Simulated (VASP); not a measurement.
# CdS5 (I4/mmm) in VASP: single point with PBE

Aim: the single point of CdS5 with PBE.

Program: VASP 6.6.1. These are calculated values, not measurements. Logs are shortened: lines on timing, memory, paths and dates and some standing lists are left out, and cuts for length are marked.

## 1. The cell of the first run

It takes space group I4/mmm (No. 139, tetragonal). The conventional cell has a = 8.504 Å, b = 8.504 Å, c = 4.649 Å, α = 90.00°, β = 90.00°, γ = 90.00°. Within 3.1 Å of Cd (site symmetry 4/mmm) lie 2 S at 2.32 Å. Within 2.8 Å of S (site symmetry m2m) lie 5 S at 2.05 to 2.74 Å. Within 3.1 Å of S (site symmetry 4/mmm) lie 2 Cd at 2.32 Å.

The cell was generated, and may not be a known phase.

## 2. Single point, PBE

Input file INCAR:

```
SYSTEM = CdS5
  PREC = Accurate
  ENCUT = 500
  EDIFF = 1E-6
  ISMEAR = 0
  SIGMA = 0.2
  LREAL = .False.
  LASPH = .True.
  NELM = 120
  ALGO = Normal
  ISIF = 2
  LWAVE = .False.
  LCHARG = .True.
  GGA = PE
  LELF = .True.
  LVHAR = .True.
  NBANDS = 30
  GGA_COMPAT = .False.
```

Input file KPOINTS:

```
Automatic mesh
0
Gamma
  4 4 4
  0 0 0
```

Input file POSCAR:

```
CdS5
1.0
   -4.2518684404      4.2518684404      2.3244288631
    4.2518684404     -4.2518684404      2.3244288631
    4.2518684404      4.2518684404     -2.3244288631
Cd S
1 5
Direct
    0.5000000000      0.5000000000      0.0000000000
    0.5000000000      0.8793438363      0.3793438363
    0.5000000000      0.1206561637      0.6206561637
    0.8793438363      0.5000000000      0.3793438363
    0.1206561637      0.5000000000      0.6206561637
    0.0000000000      0.0000000000      0.0000000000
```

Potentials or basis: VASP PAW PBE potentials, release 64 (Cd, S).

The run is started by

```sh
$ cat potpaw_PBE.64/Cd/POTCAR potpaw_PBE.64/S/POTCAR > POTCAR
$ mpirun -np 1 vasp_std > vasp.out
```

OUTCAR:

```text
SYSTEM = CdS5
   PREC = Accurate
   ENCUT = 500
   EDIFF = 1E-6
   ISMEAR = 0
   LREAL = .False.
   LASPH = .True.
   NELM = 120
   ISIF = 2
   GGA = PE

 ion  position               nearest neighbor table
   1  0.500  0.500  0.000-   6 2.32   6 2.32   4 3.23   5 3.23   2 3.23   3 3.23
   2  0.500  0.879  0.379-   3 2.05   4 2.74   4 2.74   5 2.74   5 2.74   1 3.23
   3  0.500  0.121  0.621-   2 2.05   5 2.74   5 2.74   4 2.74   4 2.74   1 3.23
   4  0.879  0.500  0.379-   5 2.05   2 2.74   2 2.74   3 2.74   3 2.74   1 3.23
   5  0.121  0.500  0.621-   4 2.05   3 2.74   3 2.74   2 2.74   2 2.74   1 3.23
   6  0.000  0.000  0.000-   1 2.32   1 2.32

  LATTYP: Found a body centered tetragonal cell.
 ALAT       =     8.5037368808
 C/A-ratio  =     0.5466840980

  Lattice vectors:

 A1 = (  -4.2518684404,   4.2518684404,   2.3244288631)
 A2 = (   4.2518684404,  -4.2518684404,   2.3244288631)
 A3 = (   4.2518684404,   4.2518684404,  -2.3244288631)

Analysis of symmetry for initial positions (statically):
=====================================================================
 Subroutine PRICEL returns:
 Original cell was already a primitive cell.

 Routine SETGRP: Setting up the symmetry group for a
 body centered tetragonal supercell.

 Subroutine GETGRP returns: Found 16 space group operations
 (whereof 16 operations were pure point group operations)
 out of a pool of 16 trial point group operations.

The static configuration has the point symmetry D_4h.

Analysis of symmetry for dynamics (positions and initial velocities):
=====================================================================
 Subroutine PRICEL returns:
 Original cell was already a primitive cell.

 Routine SETGRP: Setting up the symmetry group for a
 body centered tetragonal supercell.

 Subroutine GETGRP returns: Found 16 space group operations
 (whereof 16 operations were pure point group operations)
 out of a pool of 16 trial point group operations.

The dynamic configuration has the point symmetry D_4h.

 Subroutine INISYM returns: Found 16 space group operations
 (whereof 16 operations are pure point group operations),
 and found     1 'primitive' translations

----------------------------------------------------------------------------------------

                                     Primitive cell

  volume of cell :     168.0877

  direct lattice vectors                    reciprocal lattice vectors
    -4.251868440  4.251868440  2.324428863     0.000000000  0.117595360  0.215106604
     4.251868440 -4.251868440  2.324428863     0.117595360  0.000000000  0.215106604
     4.251868440  4.251868440 -2.324428863     0.117595360  0.117595360  0.000000000

  length of vectors
     6.446684420  6.446684420  6.446684420     0.245152034  0.245152034  0.166304953

  position of ions in fractional coordinates (direct lattice)
     0.500000000  0.500000000  0.000000000
     0.500000000  0.879343836  0.379343836
     0.500000000  0.120656164  0.620656164
     0.879343836  0.500000000  0.379343836
     0.120656164  0.500000000  0.620656164
     0.000000000  0.000000000  0.000000000

  ion indices of the primitive-cell ions
   primitive index   ion index
                 1           1
                 2           2
                 3           3
                 4           4
                 5           5
                 6           6

----------------------------------------------------------------------------------------

 KPOINTS: Automatic mesh

Automatic generation of k-mesh.
 Grid dimensions read from file:
 generate k-points for:    4    4    4

 Generating k-lattice:

  Cartesian coordinates                     Fractional coordinates (reciprocal lattice)
     0.000000000  0.029398840  0.053776651     0.250000000 -0.000000000  0.000000000
     0.029398840  0.000000000  0.053776651    -0.000000000  0.250000000  0.000000000
     0.029398840  0.029398840  0.000000000     0.000000000  0.000000000  0.250000000

  Length of vectors
     0.061288009  0.061288009  0.041576238

  Shift w.r.t. Gamma in fractional coordinates (k-lattice)
     0.000000000  0.000000000  0.000000000

 Subroutine IBZKPT returns following result:
 ===========================================

 Found     13 irreducible k-points:

 Following reciprocal coordinates:
            Coordinates               Weight
  0.000000  0.000000  0.000000      1.000000
  0.250000 -0.000000  0.000000      8.000000
  0.500000 -0.000000  0.000000      4.000000
  0.250000  0.250000  0.000000      8.000000
  0.500000  0.250000  0.000000     16.000000
 -0.250000  0.250000  0.000000      4.000000
  0.500000  0.500000  0.000000      2.000000
  0.250000  0.250000  0.250000      2.000000
 -0.250000  0.250000  0.250000      4.000000
  0.500000  0.500000  0.250000      4.000000
 -0.250000  0.500000  0.250000      8.000000
 -0.250000 -0.250000  0.250000      2.000000
  0.500000  0.500000  0.500000      1.000000
   k-points           NKPTS =     13   k-points in BZ     NKDIM =     13   number of bands    NBANDS=     30
   number of dos      NEDOS =    301   number of ions     NIONS =      6
   total plane-waves  NPLWV = 110592
   dimension x,y,z NGX =    48 NGY =   48 NGZ =   48
   dimension x,y,z NGXF=    96 NGYF=   96 NGZF=   96
   ions per type =               1   5
   NGX,Y,Z   is equivalent  to a cutoff of  12.38, 12.38, 12.38 a.u.
   NGXF,Y,Z  is equivalent  to a cutoff of  24.76, 24.76, 24.76 a.u.
 SYSTEM =  CdS5
   PREC   = accura    normal or accurate (medium, high low for compatibility)
   ISTART =      0    job   : 0-new  1-cont  2-samecut
   ICHARG =      2    charge: 1-file 2-atom 10-const
   ISPIN  =      1    spin polarized calculation?
   LNONCOLLINEAR =      F non collinear calculations
   LSORBIT =      F    spin-orbit coupling
   LASPH  =      T    aspherical Exc in radial PAW
   ENCUT  =  500.0 eV  36.75 Ry    6.06 a.u.  11.75 11.75 11.75*2*pi/ulx,y,z
   NELM   =    120;   NELMIN=  2; NELMDL= -5     # of ELM steps
   EDIFF  = 0.1E-05   stopping-criterion for ELM
   LREAL  =      F    real-space projection
   EDIFFG = 0.1E-04   stopping-criterion for IOM
   NSW    =      0    number of steps for IOM
   IBRION =     -1    ionic relax: 0-MD 1-quasi-New 2-CG
   NFREE  =      0    steps in history (QN), initial steepest desc. (CG)
   ISIF   =      2    stress and relaxation
   ISYM   =      2    0-nonsym 1-usesym 2-fastsym
   POTIM  = 0.5000    time-step for ionic-motion
   TEBEG  =    0.0;   TEEND  =   0.0 temperature during run
   PSTRESS=    0.0 pullay stress
   NELECT =      42.0000    total number of electrons
   NUPDOWN=      -1.0000    fix difference up-down
   EMIN   =  10.00;   EMAX   =-10.00  energy-range for DOS
   EFERMI =   0.00;   METHOD = LEGACY
   ISMEAR =     0;   SIGMA  =   0.20  broadening in eV -4-tet -1-fermi 0-gaus
   EFERMI_NEDOS =   21; number of points for ismear=-14 and -15
   IALGO  =     38    algorithm
   IMIX   =      4    mixing-type and parameters
     AMIX     =   0.40;   BMIX     =  1.00
     AMIX_MAG =   1.60;   BMIX_MAG =  1.00
  volume/ion in A,a.u.               =      28.01       189.05
  Fermi-wavevector in a.u.,A,eV,Ry     =   1.031128  1.948550 14.466057  1.063225
  Thomas-Fermi vector in A             =   2.165261
   LORBIT       =      0    0 simple, 1 ext, 2 COOP (PROOUT), +10 PAW based schemes
   GGA     = PE    functional components
   LHFCALC =     F    Hartree Fock is set to
   AEXX    =    0.0000 exact exchange contribution
   IVDW    =     0    specifies the selected vdW correction
   LEPSILON=     F    determine dielectric tensor
   LRPA    =     F    only Hartree local field effects (RPA)
 non-spin polarized calculation
 Gauss-broadening in eV      SIGMA  =   0.20
  energy-cutoff  :      500.00
  volume of cell :      168.09
 maximum number of plane-waves:      4296
   NGX = 23   NGY = 23   NGZ = 23

 number of electron      42.0000007 magnetization

 Free energy of the ion-electron system (eV)
  ---------------------------------------------------
  ext. energy  EPLUGINS =         0.00000000
  ---------------------------------------------------
  free energy    TOTEN  =       -17.46097769 eV

  energy without entropy =      -17.27647230  energy(sigma->0) =      -17.36872500

 E-fermi :   1.6383     XC(G=0):  -8.1279

 val. band max:        1.6033347235   @ k =   0.2500  -0.0000   0.0000
 cond. band min:       1.6457540140   @ k =  -0.2500   0.5000   0.2500
 fundamental gap:      0.0424192905
 Fermi energy:         1.6383146763

 k-point     1 :       0.0000    0.0000    0.0000
  band No.  band energies     occupation
      1     -15.3122      2.00000
      2     -11.8809      2.00000
      3     -10.9120      2.00000
      4      -9.5517      2.00000
      5      -9.5517      2.00000
      6      -6.9983      2.00000
[... 22 lines left out ...]
     29       8.7956      0.00000
     30       8.8896      0.00000

 k-point     2 :       0.2500   -0.0000    0.0000
  band No.  band energies     occupation
      1     -14.9768      2.00000
      2     -12.6896      2.00000
      3     -10.5180      2.00000
      4      -9.4982      2.00000
      5      -9.4866      2.00000
      6      -7.0320      2.00000
[... 22 lines left out ...]
     29       7.6409      0.00000
     30       8.0520      0.00000

 k-point     3 :       0.5000   -0.0000    0.0000
  band No.  band energies     occupation
      1     -14.0225      2.00000
      2     -14.0209      2.00000
      3      -9.8754      2.00000
      4      -9.4508      2.00000
      5      -9.4173      2.00000
      6      -7.9393      2.00000
[... 22 lines left out ...]
     29       7.5789      0.00000
     30       7.9825      0.00000

 k-point     4 :       0.2500    0.2500    0.0000
  band No.  band energies     occupation
      1     -14.0252      2.00000
      2     -14.0181      2.00000
      3      -9.8754      2.00000
      4      -9.4532      2.00000
      5      -9.4152      2.00000
      6      -7.9392      2.00000
[... 22 lines left out ...]
     29       7.4507      0.00000
     30       8.0894      0.00000

 k-point     5 :       0.5000    0.2500    0.0000
  band No.  band energies     occupation
      1     -14.9708      2.00000
      2     -12.6935      2.00000
      3     -10.5267      2.00000
      4      -9.5358      2.00000
      5      -9.4907      2.00000
      6      -7.0323      2.00000
[... 22 lines left out ...]
     29       7.6411      0.00000
     30       7.7609      0.00000

 k-point     6 :      -0.2500    0.2500    0.0000
  band No.  band energies     occupation
      1     -15.3077      2.00000
      2     -11.8828      2.00000
      3     -10.9211      2.00000
      4      -9.5865      2.00000
      5      -9.5552      2.00000
      6      -6.9918      2.00000
[... 22 lines left out ...]
     29       8.3592      0.00000
     30       8.5480      0.00000

 k-point     7 :       0.5000    0.5000    0.0000
  band No.  band energies     occupation
      1     -15.3033      2.00000
      2     -11.8847      2.00000
      3     -10.9306      2.00000
      4      -9.6196      2.00000
      5      -9.5585      2.00000
      6      -6.9932      2.00000
[... 22 lines left out ...]
     29       7.7947      0.00000
     30       8.5013      0.00000

 k-point     8 :       0.2500    0.2500    0.2500
  band No.  band energies     occupation
      1     -14.0208      2.00000
      2     -14.0208      2.00000
      3      -9.8769      2.00000
      4      -9.4881      2.00000
      5      -9.4130      2.00000
      6      -7.9373      2.00000
[... 22 lines left out ...]
     29       7.5845      0.00000
     30       7.9109      0.00000

 k-point     9 :      -0.2500    0.2500    0.2500
  band No.  band energies     occupation
      1     -15.3041      2.00000
      2     -11.8872      2.00000
      3     -10.9208      2.00000
      4      -9.5895      2.00000
      5      -9.5711      2.00000
      6      -6.9912      2.00000
[... 22 lines left out ...]
     29       7.9865      0.00000
     30       8.8199      0.00000

 k-point    10 :       0.5000    0.5000    0.2500
  band No.  band energies     occupation
      1     -15.3004      2.00000
      2     -11.8917      2.00000
      3     -10.9206      2.00000
      4      -9.6051      2.00000
      5      -9.5743      2.00000
      6      -6.9914      2.00000
[... 22 lines left out ...]
     29       8.4536      0.00000
     30       8.6273      0.00000

 k-point    11 :      -0.2500    0.5000    0.2500
  band No.  band energies     occupation
      1     -14.9665      2.00000
      2     -12.7000      2.00000
      3     -10.5191      2.00000
      4      -9.5178      2.00000
      5      -9.5067      2.00000
      6      -7.0314      2.00000
[... 22 lines left out ...]
     29       7.8468      0.00000
     30       8.4200      0.00000

 k-point    12 :      -0.2500   -0.2500    0.2500
  band No.  band energies     occupation
      1     -14.0297      2.00000
      2     -14.0154      2.00000
      3      -9.8739      2.00000
      4      -9.4173      2.00000
      5      -9.4173      2.00000
      6      -7.9413      2.00000
[... 22 lines left out ...]
     29       7.3900      0.00000
     30       7.4484      0.00000

 k-point    13 :       0.5000    0.5000    0.5000
  band No.  band energies     occupation
      1     -15.2975      2.00000
      2     -11.8985      2.00000
      3     -10.9109      2.00000
      4      -9.5902      2.00000
      5      -9.5902      2.00000
      6      -7.0104      2.00000
[... 22 lines left out ...]
     29       8.1260      0.00000
     30       8.7272      0.00000

------------------------ aborting loop because EDIFF is reached ----------------------------------------

  FORCE on cell =-STRESS in cart. coord.  units (eV):
  Direction    XX          YY          ZZ          XY          YZ          ZX
  --------------------------------------------------------------------------------------
  -------------------------------------------------------------------------------------
  Total        0.1053086      0.1053086      0.2133440      0.0000000      0.0000000      0.0000000
  in kB        1.0037801      1.0037801      2.0335509      0.0000000      0.0000000      0.0000000
  external PRESSURE =       1.3470370 kB  Pullay stress =       0.0000000 kB

 VOLUME and BASIS-vectors are now :
 -----------------------------------------------------------------------------
  energy-cutoff  :      500.00
  volume of cell :      168.09
      direct lattice vectors                 reciprocal lattice vectors
    -4.251868440  4.251868440  2.324428863     0.000000000  0.117595360  0.215106604
     4.251868440 -4.251868440  2.324428863     0.117595360  0.000000000  0.215106604
     4.251868440  4.251868440 -2.324428863     0.117595360  0.117595360  0.000000000

 POSITION                                       TOTAL-FORCE (eV/Angst)
 -----------------------------------------------------------------------------------
      0.00000      0.00000      2.32443        -0.000000      0.000000      0.000000
      3.22584     -0.00000      2.32443         0.159320      0.000000     -0.000000
      1.02603      4.25187      0.00000        -0.159320     -0.000000      0.000000
     -0.00000      3.22584      2.32443         0.000000      0.159320     -0.000000
      4.25187      1.02603      0.00000        -0.000000     -0.159320      0.000000
      0.00000      0.00000      0.00000         0.000000      0.000000     -0.000000
 -----------------------------------------------------------------------------------
    total drift:                               -0.000000     -0.000000      0.000000

  FREE ENERGIE OF THE ION-ELECTRON SYSTEM (eV)
  ---------------------------------------------------
  free  energy   TOTEN  =       -17.4609776934 eV

  energy  without entropy=      -17.2764722998  energy(sigma->0) =      -17.36872500
```

Wall time 1.8 min (1 thread of Intel Xeon 8481C, shared host); peak memory 0.33 GiB.

What came out:

```yaml
Free_energy: -17.4610 eV
Pressure: 0.1 GPa
Largest_force: 0.159 eV/Å
Band_gap_on_the_k_mesh: zero (bands 21 and 22 overlap by 0.32 eV)
```

Forces on the atoms (eV/Å):
```
Cd   0.000  0.000  0.000
S    0.159  0.000  0.000
S   -0.159  0.000  0.000
S    0.000  0.159  0.000
S    0.000 -0.159  0.000
S    0.000  0.000  0.000
```

Stress tensor (GPa, compression positive):
```
0.10 0.00 0.00
0.00 0.10 0.00
0.00 0.00 0.20
```

Levels at points of the mesh, in eV from the Fermi level:
```csv
k point,band 17,band 18,band 19,band 20,band 21,band 22,band 23,band 24,band 25,band 26
"(0.00, 0.00, 0.00)",-2.38,-1.54,-1.54,-1.53,-1.53,0.84,0.88,1.43,2.40,2.40
"(0.50, 0.00, 0.00)",-2.75,-1.04,-1.03,-0.67,-0.57,1.07,1.14,1.34,2.56,4.05
"(0.50, 0.50, 0.00)",-2.21,-1.47,-1.45,-1.21,-1.11,-0.35,0.73,1.40,2.79,4.08
"(0.50, 0.50, 0.50)",-1.89,-1.53,-1.53,-1.48,-1.48,0.61,0.88,1.43,2.18,2.18
```

Caveat: the k points lie up to 0.39 Å⁻¹ apart; semilocal functionals underestimate gaps, and a narrow one can read as zero.

The gap in the log of VASP goes by the Fermi energy; the results here count the filled bands.